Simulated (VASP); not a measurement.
# TePb (I4/mmm) in VASP: notebook

TePb is run at these levels: LDA; tasks: single point.

Program: VASP 6.6.1. These are calculated values, not measurements. Logs are shortened: lines on timing, memory, paths and dates and some standing lists are left out, and cuts for length are marked.

## Step 1: The cell of the first run

Symmetry: I4/mmm, No. 139, tetragonal system. Conventional cell: a = 4.422 Å, b = 4.422 Å, c = 6.392 Å, α = 90.00°, β = 90.00°, γ = 90.00°. Te (site symmetry 4/mmm) has 6 Pb at 3.13 to 3.20 Å within 4.1 Å. Within 4.1 Å of Pb (site symmetry 4/mmm) lie 6 Te at 3.13 to 3.20 Å.

## Step 2: Single point, LDA (film at in-plane strain -0.02)

Contents of INCAR:

```
  PREC = Accurate
  ENCUT = 500
  EDIFF = 1E-6
  ISMEAR = 0
  SIGMA = 0.01
  LREAL = False
  LASPH = True
  NELM = 120
  ALGO = Normal
  ISIF = 2
  LWAVE = False
  LCHARG = True
  LELF = True
  LVHAR = True
  NBANDS = 17
  GGA_COMPAT = False
```

Contents of KPOINTS:

```
Automatic mesh
0
Gamma
  6 6 6
```

Contents of POSCAR:

```
TePb
1.0
    3.1270939218      3.1270939218      0.0000000000
   -3.1270939218      3.1270939218      0.0000000000
    0.0000000000      3.1270939218      3.1962231779
Te Pb
1 1
Direct
    0.5000000000      0.5000000000      0.0000000000
    0.0000000000      0.0000000000      0.0000000000
```

Potentials or basis: VASP PAW LDA potentials, release 64 (Te, Pb_d).

On the command line:

```console
cat potpaw_LDA.64/Te/POTCAR potpaw_LDA.64/Pb_d/POTCAR > POTCAR
mpirun -np 1 vasp_std > vasp.out
```

OUTCAR:

```text
PREC = Accurate
   ENCUT = 500
   EDIFF = 1E-6
   ISMEAR = 0
   LREAL = False
   LASPH = True
   NELM = 120
   ISIF = 2

 ion  position               nearest neighbor table
   1  0.500  0.500  0.000-   2 3.13   2 3.13   2 3.13   2 3.13   2 3.20   2 3.20
   2  0.000  0.000  0.000-   1 3.13   1 3.13   1 3.13   1 3.13   1 3.20   1 3.20

  LATTYP: Found a body centered tetragonal cell.
 ALAT       =     4.4223786350
 C/A-ratio  =     1.4454769443

  Lattice vectors:

 A1 = (   3.1270939218,   0.0000000000,  -3.1962231779)
 A2 = (  -3.1270939218,   0.0000000000,  -3.1962231779)
 A3 = (   0.0000000000,   3.1270939218,   3.1962231779)

Analysis of symmetry for initial positions (statically):
=====================================================================
 Subroutine PRICEL returns:
 Original cell was already a primitive cell.

 Routine SETGRP: Setting up the symmetry group for a
 body centered tetragonal supercell.

 Subroutine GETGRP returns: Found 16 space group operations
 (whereof 16 operations were pure point group operations)
 out of a pool of 16 trial point group operations.

The static configuration has the point symmetry D_4h.

Analysis of symmetry for dynamics (positions and initial velocities):
=====================================================================
 Subroutine PRICEL returns:
 Original cell was already a primitive cell.

 Routine SETGRP: Setting up the symmetry group for a
 body centered tetragonal supercell.

 Subroutine GETGRP returns: Found 16 space group operations
 (whereof 16 operations were pure point group operations)
 out of a pool of 16 trial point group operations.

The dynamic configuration has the point symmetry D_4h.

 Subroutine INISYM returns: Found 16 space group operations
 (whereof 16 operations are pure point group operations),
 and found     1 'primitive' translations

----------------------------------------------------------------------------------------

                                     Primitive cell

  volume of cell :      62.5099

  direct lattice vectors                    reciprocal lattice vectors
     3.127093922  3.127093922  0.000000000     0.159892863  0.159892863 -0.156434633
    -3.127093922  3.127093922  0.000000000    -0.159892863  0.159892863 -0.156434633
     0.000000000  3.127093922  3.196223178     0.000000000  0.000000000  0.312869266

  length of vectors
     4.422378635  4.422378635  4.471527591     0.274960451  0.274960451  0.312869266

  position of ions in fractional coordinates (direct lattice)
     0.500000000  0.500000000  0.000000000
     0.000000000  0.000000000  0.000000000

  ion indices of the primitive-cell ions
   primitive index   ion index
                 1           1
                 2           2

----------------------------------------------------------------------------------------

 KPOINTS: Automatic mesh

Automatic generation of k-mesh.
 Grid dimensions read from file:
 generate k-points for:    6    6    6

 Generating k-lattice:

  Cartesian coordinates                     Fractional coordinates (reciprocal lattice)
     0.026648810  0.026648810 -0.026072439     0.166666667  0.000000000  0.000000000
    -0.026648810  0.026648810 -0.026072439     0.000000000  0.166666667  0.000000000
     0.000000000  0.000000000  0.052144878     0.000000000  0.000000000  0.166666667

  Length of vectors
     0.045826742  0.045826742  0.052144878

  Shift w.r.t. Gamma in fractional coordinates (k-lattice)
     0.000000000  0.000000000  0.000000000

 Subroutine IBZKPT returns following result:
 ===========================================

 Found     30 irreducible k-points:

 Following reciprocal coordinates:
            Coordinates               Weight
  0.000000  0.000000  0.000000      1.000000
  0.166667  0.000000  0.000000      8.000000
  0.333333  0.000000  0.000000      8.000000
  0.500000  0.000000  0.000000      4.000000
  0.166667  0.166667  0.000000      8.000000
  0.333333  0.166667  0.000000     16.000000
[... 16 lines left out ...]
 -0.333333 -0.333333  0.166667      4.000000
 -0.166667 -0.333333  0.166667     16.000000
 [... further k-points ...]
   k-points           NKPTS =     30   k-points in BZ     NKDIM =     30   number of bands    NBANDS=     17
   number of dos      NEDOS =    301   number of ions     NIONS =      2
   total plane-waves  NPLWV =  36864
   dimension x,y,z NGX =    32 NGY =   32 NGZ =   36
   dimension x,y,z NGXF=    64 NGYF=   64 NGZF=   72
   ions per type =               1   1
   NGX,Y,Z   is equivalent  to a cutoff of  12.03, 12.03, 13.38 a.u.
   NGXF,Y,Z  is equivalent  to a cutoff of  24.06, 24.06, 26.77 a.u.
 SYSTEM =  unknown system
   PREC   = accura    normal or accurate (medium, high low for compatibility)
   ISTART =      0    job   : 0-new  1-cont  2-samecut
   ICHARG =      2    charge: 1-file 2-atom 10-const
   ISPIN  =      1    spin polarized calculation?
   LNONCOLLINEAR =      F non collinear calculations
   LSORBIT =      F    spin-orbit coupling
   LASPH  =      T    aspherical Exc in radial PAW
   ENCUT  =  500.0 eV  36.75 Ry    6.06 a.u.   8.06  8.06  8.15*2*pi/ulx,y,z
   NELM   =    120;   NELMIN=  2; NELMDL= -5     # of ELM steps
   EDIFF  = 0.1E-05   stopping-criterion for ELM
   LREAL  =      F    real-space projection
   EDIFFG = 0.1E-04   stopping-criterion for IOM
   NSW    =      0    number of steps for IOM
   IBRION =     -1    ionic relax: 0-MD 1-quasi-New 2-CG
   NFREE  =      0    steps in history (QN), initial steepest desc. (CG)
   ISIF   =      2    stress and relaxation
   ISYM   =      2    0-nonsym 1-usesym 2-fastsym
   POTIM  = 0.5000    time-step for ionic-motion
   TEBEG  =    0.0;   TEEND  =   0.0 temperature during run
   PSTRESS=    0.0 pullay stress
   NELECT =      20.0000    total number of electrons
   NUPDOWN=      -1.0000    fix difference up-down
   EMIN   =  10.00;   EMAX   =-10.00  energy-range for DOS
   EFERMI =   0.00;   METHOD = LEGACY
   ISMEAR =     0;   SIGMA  =   0.01  broadening in eV -4-tet -1-fermi 0-gaus
   EFERMI_NEDOS =   21; number of points for ismear=-14 and -15
   IALGO  =     38    algorithm
   IMIX   =      4    mixing-type and parameters
     AMIX     =   0.40;   BMIX     =  1.00
     AMIX_MAG =   1.60;   BMIX_MAG =  1.00
  volume/ion in A,a.u.               =      31.25       210.92
  Fermi-wavevector in a.u.,A,eV,Ry     =   1.119700  2.115927 17.058020  1.253729
  Thomas-Fermi vector in A             =   2.256341
   LORBIT       =      0    0 simple, 1 ext, 2 COOP (PROOUT), +10 PAW based schemes
   GGA     = CA    functional components
   LHFCALC =     F    Hartree Fock is set to
   AEXX    =    0.0000 exact exchange contribution
   IVDW    =     0    specifies the selected vdW correction
   LEPSILON=     F    determine dielectric tensor
   LRPA    =     F    only Hartree local field effects (RPA)
 non-spin polarized calculation
 Gauss-broadening in eV      SIGMA  =   0.01
  energy-cutoff  :      500.00
  volume of cell :       62.51
 maximum number of plane-waves:      1620
   NGX = 17   NGY = 17   NGZ = 17

 number of electron      20.0000003 magnetization

 Free energy of the ion-electron system (eV)
  ---------------------------------------------------
  ext. energy  EPLUGINS =         0.00000000
  ---------------------------------------------------
  free energy    TOTEN  =        -8.74891971 eV

  energy without entropy =       -8.74891971  energy(sigma->0) =       -8.74891971

 E-fermi :   6.6065     XC(G=0):  -9.9119

 val. band max:        6.4873954810   @ k =   0.5000   0.0000   0.0000
 cond. band min:       6.9186459651   @ k =   0.5000   0.0000   0.0000
 fundamental gap:      0.4312504841
 Fermi energy:         6.6064911509

 k-point     1 :       0.0000    0.0000    0.0000
  band No.  band energies     occupation
      1     -10.3793      2.00000
      2     -10.3733      2.00000
      3     -10.3562      2.00000
      4     -10.3562      2.00000
      5     -10.3535      2.00000
      6      -6.2732      2.00000
[... 9 lines left out ...]
     16      12.0970      0.00000
     17      13.4317      0.00000

 k-point     2 :       0.1667    0.0000    0.0000
  band No.  band energies     occupation
      1     -10.3832      2.00000
      2     -10.3789      2.00000
      3     -10.3552      2.00000
      4     -10.3512      2.00000
      5     -10.3485      2.00000
      6      -6.0102      2.00000
[... 9 lines left out ...]
     16      12.6133      0.00000
     17      15.2978      0.00000

 k-point     3 :       0.3333    0.0000    0.0000
  band No.  band energies     occupation
      1     -10.3929      2.00000
      2     -10.3914      2.00000
      3     -10.3541      2.00000
      4     -10.3399      2.00000
      5     -10.3359      2.00000
      6      -5.2812      2.00000
[... 9 lines left out ...]
     16      14.0244      0.00000
     17      17.6723      0.00000

 k-point     4 :       0.5000    0.0000    0.0000
  band No.  band energies     occupation
      1     -10.3982      2.00000
      2     -10.3977      2.00000
      3     -10.3538      2.00000
      4     -10.3340      2.00000
      5     -10.3292      2.00000
      6      -4.6261      2.00000
[... 9 lines left out ...]
     16      15.6503      0.00000
     17      15.8621      0.00000
[... 343 lines left out ...]
      1     -10.4261      2.00000
      2     -10.3800      2.00000
      3     -10.3575      2.00000
      4     -10.3316      2.00000
      5     -10.3298      2.00000
      6      -4.6902      2.00000
[... 9 lines left out ...]
     16      15.5501      0.00000
     17      15.9102      0.00000

 k-point    23 :      -0.3333   -0.3333    0.1667
  band No.  band energies     occupation
      1     -10.4515      2.00000
      2     -10.3744      2.00000
      3     -10.3596      2.00000
      4     -10.3273      2.00000
      5     -10.3222      2.00000
      6      -4.1274      2.00000
[... 9 lines left out ...]
     16      17.1374      0.00000
     17      17.7067      0.00000

 k-point    24 :      -0.1667   -0.3333    0.1667
  band No.  band energies     occupation
      1     -10.4305      2.00000
      2     -10.3844      2.00000
      3     -10.3471      2.00000
      4     -10.3396      2.00000
      5     -10.3265      2.00000
      6      -4.2651      2.00000
[... 9 lines left out ...]
     16      16.5667      0.00000
     17      16.9142      0.00000

 [... further k-points ...]

------------------------ aborting loop because EDIFF is reached ----------------------------------------

  FORCE on cell =-STRESS in cart. coord.  units (eV):
  Direction    XX          YY          ZZ          XY          YZ          ZX
  --------------------------------------------------------------------------------------
  -------------------------------------------------------------------------------------
  Total        1.2999815      1.2999815      0.0177397      0.0000000      0.0000000     -0.0000000
  in kB       33.3195260     33.3195260      0.4546811      0.0000000      0.0000000     -0.0000000
  external PRESSURE =      22.3645777 kB  Pullay stress =       0.0000000 kB

 VOLUME and BASIS-vectors are now :
 -----------------------------------------------------------------------------
  energy-cutoff  :      500.00
  volume of cell :       62.51
      direct lattice vectors                 reciprocal lattice vectors
     3.127093922  3.127093922  0.000000000     0.159892863  0.159892863 -0.156434633
    -3.127093922  3.127093922  0.000000000    -0.159892863  0.159892863 -0.156434633
     0.000000000  3.127093922  3.196223178     0.000000000  0.000000000  0.312869266

 POSITION                                       TOTAL-FORCE (eV/Angst)
 -----------------------------------------------------------------------------------
      0.00000      3.12709      0.00000        -0.000000     -0.000000      0.000000
      0.00000      0.00000      0.00000         0.000000      0.000000      0.000000
 -----------------------------------------------------------------------------------
    total drift:                                0.000000     -0.000000     -0.000000

  FREE ENERGIE OF THE ION-ELECTRON SYSTEM (eV)
  ---------------------------------------------------
  free  energy   TOTEN  =        -8.7489197091 eV

  energy  without entropy=       -8.7489197091  energy(sigma->0) =       -8.74891971
```

It took 38 s on 1 thread of AMD EPYC 7R43 (Zen 3), shared host; peak memory 0.14 GiB.

Results:

```
Free energy            : -8.7489 eV
Pressure               : 2.2 GPa
Band gap on the k mesh : 0.43 eV
```

Stress tensor (GPa, compression positive):
```
3.33 0.00 0.00
0.00 3.33 0.00
0.00 0.00 0.05
```

Caveat: the cell differs from its parent crystal (film at in-plane strain -0.02); spin-orbit coupling is left out, which moves the levels of the heavy elements. A k mesh can miss the band edges.

## Step 3: Single point, LDA (in-plane strain -0.02)

Contents of INCAR:

```
SYSTEM = TePb
PREC = Accurate ; ENCUT = 500
EDIFF = 1E-6 ; ISMEAR = 0
SIGMA = 0.01 ; LREAL = .FALSE.
LASPH = .TRUE. ; NELM = 120
ALGO = Normal ; ISIF = 2
LWAVE = .FALSE. ; LCHARG = .FALSE.
GGA = CA ; NBANDS = 17
GGA_COMPAT = .FALSE.
```

Contents of KPOINTS:

```
regular mesh
0
G
  6 6 6
  0 0 0
```

Changes to POSCAR since step 2:

```diff
@@ -4,3 +4,3 @@
    -3.1270939218      3.1270939218      0.0000000000
-    0.0000000000      3.1270939218      3.1962231779
+    0.0000000000      3.1270939218      3.2292031111
 Te Pb
```

Potentials or basis: VASP PAW LDA potentials, release 64 (Te, Pb_d).

On the command line:

```console
cat potpaw_LDA.64/Te/POTCAR potpaw_LDA.64/Pb_d/POTCAR > POTCAR
mpirun -np 1 vasp_std > vasp.out
```

Run time: 43 s. Hardware: 1 thread of AMD EPYC 7R43 (Zen 3), shared host; peak memory 0.14 GiB.

Results (log left out):

```yaml
Free_energy: -8.7466 eV
Pressure: 1.7 GPa
Band_gap_on_the_k_mesh: 0.42 eV
```

Stress tensor (GPa, compression positive):
```
 3.24  0.00  0.00
 0.00  3.24  0.00
 0.00  0.00 -1.30
```

Levels at points of the mesh, in eV from the valence-band top:
| k point | band 6 | band 7 | band 8 | band 9 | band 10 | band 11 | band 12 | band 13 | band 14 | band 15 |
| --- | --- | --- | --- | --- | --- | --- | --- | --- | --- | --- |
| (0.00, 0.00, 0.00) | -12.68 | -5.54 | -1.76 | -1.76 | -1.44 | 3.50 | 4.27 | 4.27 | 5.46 | 5.65 |
| (0.50, 0.00, 0.00) | -11.06 | -9.07 | -1.20 | -1.07 | 0.00 | 0.42 | 0.95 | 1.06 | 8.32 | 9.06 |
| (0.50, 0.50, 0.00) | -10.65 | -7.60 | -5.13 | -3.46 | -3.10 | 2.88 | 5.12 | 5.96 | 7.10 | 10.02 |
| (0.00, 0.00, 0.50) | -10.91 | -7.32 | -5.07 | -3.20 | -3.20 | 2.99 | 5.68 | 5.68 | 6.63 | 10.24 |

Caveat: the cell differs from its parent crystal (in-plane strain -0.02); spin-orbit coupling is left out, which moves the levels of the heavy elements.
